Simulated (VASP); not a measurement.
# Co in VASP: further runs

Co is run at these levels: r2SCAN; tasks: single point.

Program: VASP 6.6.1. These are calculated values, not measurements. Logs are shortened: lines on timing, memory, paths and dates and some standing lists are left out, and cuts for length are marked.

## 1. The cell of the first run

The typed cell holds 2 atoms: a = 3.099 Å, b = 3.099 Å, c = 3.100 Å, α = 98.08°, β = 98.08°, γ = 135.95°.

## 2. Single point, r2SCAN (volume scaled by 0.88)

POSCAR

```
Co
1.0
   -2.0316649326      2.0316020224      1.1621833092
    2.0316020224     -2.0316649326      1.1621833092
    2.0319421756      2.0319421756     -1.1622985294
Co
2
Direct
    0.9999945772      0.0000054228      1.0000000000
    0.7500054228      0.2499945772      0.5000000000
```

INCAR.step1

```
ALGO = Normal ; EDIFF = 1E-4
ENCUT = 520 ; GGA = PE
ISMEAR = -1 ; LASPH = T
LCHARG = F ; LREAL = F
LWAVE = T ; NBANDS = 16
NELM = 80 ; PREC = Accurate
SIGMA = 0.1
```

INCAR.step2

```
ALGO = Normal ; EDIFF = 1E-6
ENCUT = 520 ; ISIF = 2
ISMEAR = -1 ; ISTART = 1
LASPH = T ; LCHARG = F
LMIXTAU = T ; LREAL = F
LWAVE = F ; METAGGA = R2SCAN
NBANDS = 16 ; NELM = 80
PREC = Accurate ; SIGMA = 0.1
```

KPOINTS

```
k-points
0
Gamma
  17 17 12
```

Potentials or basis: VASP PAW PBE potentials, release 64 (Co).

On the command line:

```console
$ cat potpaw_PBE.64/Co/POTCAR > POTCAR
$ cp INCAR.step1 INCAR
$ mpirun -np 1 vasp_std > vasp.out
$ cp INCAR.step2 INCAR
$ mpirun -np 1 vasp_std > vasp.out
```

OUTCAR:

```text
EDIFF = 1E-6
   ENCUT = 520
   ISIF = 2
   ISMEAR = -1
   ISTART = 1
   LASPH = T
   LREAL = F
   METAGGA = R2SCAN
   NELM = 80
   PREC = Accurate

 ion  position               nearest neighbor table
   1  1.000  0.000  0.000-   2 2.11   2 2.11   2 2.11   2 2.11   2 2.68   2 2.68   2 2.68   2 2.68

   2  0.750  0.250  0.500-   1 2.11   1 2.11   1 2.11   1 2.11   1 2.68   1 2.68   1 2.68   1 2.68

  Warning from LATTYP: Got some problem with cell dimensions!
  Tried to take original basis but could not verify dimensions!
  LATTYP: Found a base centered monoclinic cell.
 ALAT       =     2.3243666201
 B/A-ratio  =     2.4722120795
 C/A-ratio  =     1.3335210165
 COS(beta)  =    -0.3748745637

  Lattice vectors:

 A1 = (   2.0316649326,  -2.0316020224,  -1.1621833092)
 A2 = (  -2.0316020224,   2.0316649326,  -1.1621833092)
 A3 = (   2.0318792654,   2.0318792654,   1.1620680890)

Analysis of symmetry for initial positions (statically):
=====================================================================
 Subroutine PRICEL returns:
 Original cell was already a primitive cell.

 Routine SETGRP: Setting up the symmetry group for a
 base centered monoclinic supercell.

 Subroutine GETGRP returns: Found  4 space group operations
 (whereof  2 operations were pure point group operations)
 out of a pool of  4 trial point group operations.

The static configuration has the point symmetry C_2 .
 The point group associated with its full space group is C_2h.

Analysis of symmetry for dynamics (positions and initial velocities):
=====================================================================
 Subroutine PRICEL returns:
 Original cell was already a primitive cell.

 Routine SETGRP: Setting up the symmetry group for a
 base centered monoclinic supercell.

 Subroutine GETGRP returns: Found  4 space group operations
 (whereof  2 operations were pure point group operations)
 out of a pool of  4 trial point group operations.

The dynamic configuration has the point symmetry C_2 .
 The point group associated with its full space group is C_2h.

 Subroutine INISYM returns: Found  4 space group operations
 (whereof  2 operations are pure point group operations),
 and found     1 'primitive' translations

[... 83 lines left out ...]
   NGXF,Y,Z  is equivalent  to a cutoff of  25.75, 25.75, 25.74 a.u.
 SYSTEM =  unknown system
   PREC   = accura    normal or accurate (medium, high low for compatibility)
   ISTART =      1    job   : 0-new  1-cont  2-samecut
   ICHARG =      0    charge: 1-file 2-atom 10-const
   ISPIN  =      1    spin polarized calculation?
   LNONCOLLINEAR =      F non collinear calculations
   LSORBIT =      F    spin-orbit coupling
   LASPH  =      T    aspherical Exc in radial PAW
   ENCUT  =  520.0 eV  38.22 Ry    6.18 a.u.   5.76  5.76  5.76*2*pi/ulx,y,z
   NELM   =     80;   NELMIN=  2; NELMDL=  0     # of ELM steps
   EDIFF  = 0.1E-05   stopping-criterion for ELM
   LREAL  =      F    real-space projection
   EDIFFG = 0.1E-04   stopping-criterion for IOM
   NSW    =      0    number of steps for IOM
   IBRION =     -1    ionic relax: 0-MD 1-quasi-New 2-CG
   NFREE  =      0    steps in history (QN), initial steepest desc. (CG)
   ISIF   =      2    stress and relaxation
   ISYM   =      2    0-nonsym 1-usesym 2-fastsym
   POTIM  = 0.5000    time-step for ionic-motion
   TEBEG  =    0.0;   TEEND  =   0.0 temperature during run
   PSTRESS=    0.0 pullay stress
   NELECT =      18.0000    total number of electrons
   NUPDOWN=      -1.0000    fix difference up-down
   EMIN   =  10.00;   EMAX   =-10.00  energy-range for DOS
   EFERMI =   0.00;   METHOD = LEGACY
   ISMEAR =    -1;   SIGMA  =   0.10  broadening in eV -4-tet -1-fermi 0-gaus
   EFERMI_NEDOS =   21; number of points for ismear=-14 and -15
   IALGO  =     38    algorithm
   IMIX   =      4    mixing-type and parameters
     AMIX     =   0.40;   BMIX     =  1.00
     AMIX_MAG =   1.60;   BMIX_MAG =  1.00
  volume/ion in A,a.u.               =       9.60        64.75
  Fermi-wavevector in a.u.,A,eV,Ry     =   1.602522  3.028328 34.940826  2.568078
  Thomas-Fermi vector in A             =   2.699330
   LORBIT       =      0    0 simple, 1 ext, 2 COOP (PROOUT), +10 PAW based schemes
   METAGGA = R2SCAN    functional components
   LHFCALC =     F    Hartree Fock is set to
   AEXX    =    0.0000 exact exchange contribution
   IVDW    =     0    specifies the selected vdW correction
   LEPSILON=     F    determine dielectric tensor
   LRPA    =     F    only Hartree local field effects (RPA)
 non-spin polarized calculation
  energy-cutoff  :      520.00
  volume of cell :       19.19
 maximum number of plane-waves:       533
   NGX = 11   NGY = 11   NGZ = 11

 number of electron      17.9999999 magnetization

 Free energy of the ion-electron system (eV)
  ---------------------------------------------------
  ext. energy  EPLUGINS =         0.00000000
  ---------------------------------------------------
  free energy    TOTEN  =       -24.12713149 eV

  energy without entropy =      -24.01215755  energy(sigma->0) =      -24.06964452

 E-fermi :  12.0510     XC(G=0): -15.3271

 val. band max:       12.0505730257   @ k =  -0.4706   0.4706   0.0833
 cond. band min:      12.0518714256   @ k =  -0.2941  -0.3529   0.4167
 fundamental gap:      0.0012983999
 Fermi energy:        12.0510445056

 k-point     1 :       0.0000    0.0000    0.0000
  band No.  band energies     occupation
      1       2.0438      2.00000
      2       6.0875      2.00000
      3       7.7014      2.00000
      4       8.5240      2.00000
      5       9.1431      2.00000
      6      11.1600      1.99973
[... 433 lines left out ...]
      3       7.7488      2.00000
      4       8.5720      2.00000
      5       9.1139      2.00000
      6      10.8922      1.99998
[... 8 lines left out ...]
     15      31.2439      0.00000
     16      36.1918      0.00000

 [... further k-points ...]
[... 5 lines left out ...]
  --------------------------------------------------------------------------------------
  -------------------------------------------------------------------------------------
  Total        4.9750677      4.9750677      4.4728979      0.0020316     -0.0004949     -0.0004949
  in kB      415.3602895    415.3602895    373.4349514      0.1696160     -0.0413170     -0.0413205
  external PRESSURE =     401.3851768 kB  Pullay stress =       0.0000000 kB

 VOLUME and BASIS-vectors are now :
 -----------------------------------------------------------------------------
  energy-cutoff  :      520.00
  volume of cell :       19.19
      direct lattice vectors                 reciprocal lattice vectors
    -2.031664933  2.031602022  1.162183309    -0.000004592  0.246102792  0.430231390
     2.031602022 -2.031664933  1.162183309     0.246102792 -0.000004592  0.430231390
     2.031942176  2.031942176 -1.162298529     0.246073804  0.246073804  0.000013320

 POSITION                                       TOTAL-FORCE (eV/Angst)
 -----------------------------------------------------------------------------------
     -2.03164      2.03158      1.16218        -0.001201      0.001201     -0.000000
      0.00010      2.03178      0.58103         0.001201     -0.001201      0.000000
 -----------------------------------------------------------------------------------
    total drift:                               -0.000000      0.000000     -0.000000

  FREE ENERGIE OF THE ION-ELECTRON SYSTEM (eV)
  ---------------------------------------------------
  free  energy   TOTEN  =       -24.1271314945 eV

  energy  without entropy=      -24.0121575547  energy(sigma->0) =      -24.06964452
```

OUTCAR.step1:

```text
EDIFF = 1E-4
   ENCUT = 520
   GGA = PE
   ISMEAR = -1
   LASPH = T
   LREAL = F
[... 682 lines left out ...]
 -----------------------------------------------------------------------------------
     -2.03164      2.03158      1.16218        -0.001048      0.001048      0.000000
      0.00010      2.03178      0.58103         0.001048     -0.001048     -0.000000
 -----------------------------------------------------------------------------------
    total drift:                               -0.000000      0.000000     -0.000000

  FREE ENERGIE OF THE ION-ELECTRON SYSTEM (eV)
  ---------------------------------------------------
  free  energy   TOTEN  =       -12.2481683327 eV

  energy  without entropy=      -12.1282971181  energy(sigma->0) =      -12.18823273
```

OSZICAR.step1:

```text
N       E                     dE             d eps       ncg     rms          rms(c)
DAV:   1     0.805308027266E+02    0.80531E+02   -0.80437E+03 31024   0.153E+03
DAV:   2    -0.114839539872E+02   -0.92015E+02   -0.84196E+02 30008   0.245E+02
DAV:   3    -0.139104724630E+02   -0.24265E+01   -0.23778E+01 36096   0.549E+01
DAV:   4    -0.139552631962E+02   -0.44791E-01   -0.44775E-01 42216   0.571E+00
DAV:   5    -0.139555957188E+02   -0.33252E-03   -0.33251E-03 36856   0.490E-01    0.153E+01
DAV:   6    -0.124479826763E+02    0.15076E+01   -0.66169E+00 33024   0.534E+01    0.412E+00
DAV:   7    -0.122842968577E+02    0.16369E+00   -0.66164E-01 37152   0.161E+01    0.289E+00
DAV:   8    -0.122495610388E+02    0.34736E-01   -0.12496E-02 47720   0.193E+00    0.545E-01
DAV:   9    -0.122482402473E+02    0.13208E-02   -0.97887E-04 37320   0.341E-01    0.163E-01
DAV:  10    -0.122481683327E+02    0.71915E-04   -0.31511E-05 21648   0.729E-02
   1 F= -.12248168E+02 E0= -.12188233E+02  d E =-.119871E+00
```

Run time: 28 min. Hardware: 1 thread of Oxide Virtual Turin-like, shared host; peak memory 0.31 GiB.

What came out:

| Item | Value |
| --- | --- |
| Free energy | -24.1271 eV |
| Pressure | 40.1 GPa |
| Band gap on the k mesh | zero (band 9 reaches 12.95 eV, above the bottom of band 10 at 11.28 eV) |

Caveat: the PAW data sets were made with another functional, which shifts forces and pressure a little; the run has no spin polarisation. Spin polarisation is off, so any magnetic state and its effect on volume and gap are missing.

## 3. Single point, r2SCAN (volume scaled by 0.92)

POSCAR

```
Co
1.0
   -2.0619927611      2.0619289117      1.1795318865
    2.0619289117     -2.0619927611      1.1795318865
    2.0622741426      2.0622741426     -1.1796488266
Co
2
Direct
    0.9999945772      0.0000054228      1.0000000000
    0.7500054228      0.2499945772      0.5000000000
```

INCAR.step1

```
ALGO     = Normal         # electronic algorithm
EDIFF    = 1E-4           # SCF threshold, eV
ENCUT    = 520            # plane-wave cutoff, eV
GGA      = PE             # functional
ISMEAR   = -1             # smearing method
LASPH    = T              # aspherical terms in the spheres
LCHARG   = F              # write CHGCAR
LREAL    = F              # projectors in reciprocal space
LWAVE    = T              # write WAVECAR
NBANDS   = 16             # bands
NELM     = 80             # most SCF steps
PREC     = Accurate       # precision mode
SIGMA    = 0.1            # smearing width, eV
```

INCAR.step2

```
ALGO     = Normal         # electronic algorithm
EDIFF    = 1E-6           # SCF threshold, eV
ENCUT    = 520            # plane-wave cutoff, eV
ISIF     = 2              # what is computed and relaxed
ISMEAR   = -1             # smearing method
ISTART   = 1            
LASPH    = T              # aspherical terms in the spheres
LCHARG   = T              # write CHGCAR
LELF     = T              # ELF
LMIXTAU  = T            
LREAL    = F              # projectors in reciprocal space
LVHAR    = T            
LWAVE    = F              # write WAVECAR
METAGGA  = R2SCAN         # meta-GGA
NBANDS   = 16             # bands
NELM     = 80             # most SCF steps
PREC     = Accurate       # precision mode
SIGMA    = 0.1            # smearing width, eV
```

KPOINTS is that of step 2.

Potentials or basis: VASP PAW PBE potentials, release 64 (Co).

On the command line:

```console
$ cat potpaw_PBE.64/Co/POTCAR > POTCAR
$ cp INCAR.step1 INCAR
$ mpirun -np 1 vasp_std > vasp.out
$ cp INCAR.step2 INCAR
$ mpirun -np 1 vasp_std > vasp.out
```

Run time: 32 min. Hardware: 1 thread of Oxide Virtual Turin-like, shared host; peak memory 0.32 GiB.

It converged, with:

```
Free energy            : -24.2990 eV
Pressure               : 23.7 GPa
Band gap on the k mesh : zero (band 9 reaches 12.14 eV, above the bottom of band 10 at 10.57 eV)
```

Stress tensor (GPa, compression positive):
```
24.57  0.01  0.00
 0.01 24.57  0.00
 0.00  0.00 21.99
```

Levels at points of the mesh, in eV from the Fermi level:
```tsv
k point	band 6	band 7	band 8	band 9	band 10	band 11	band 12	band 13
(0.00, 0.00, 0.00)	-0.84	-0.84	-0.75	-0.75	0.69	1.49	8.23	8.23
(0.00, 0.00, 0.50)	-2.61	-0.96	-0.96	-0.01	-0.01	0.44	0.44	15.60
```

Caveat: the PAW data sets were made with another functional, which shifts forces and pressure a little; the run has no spin polarisation.
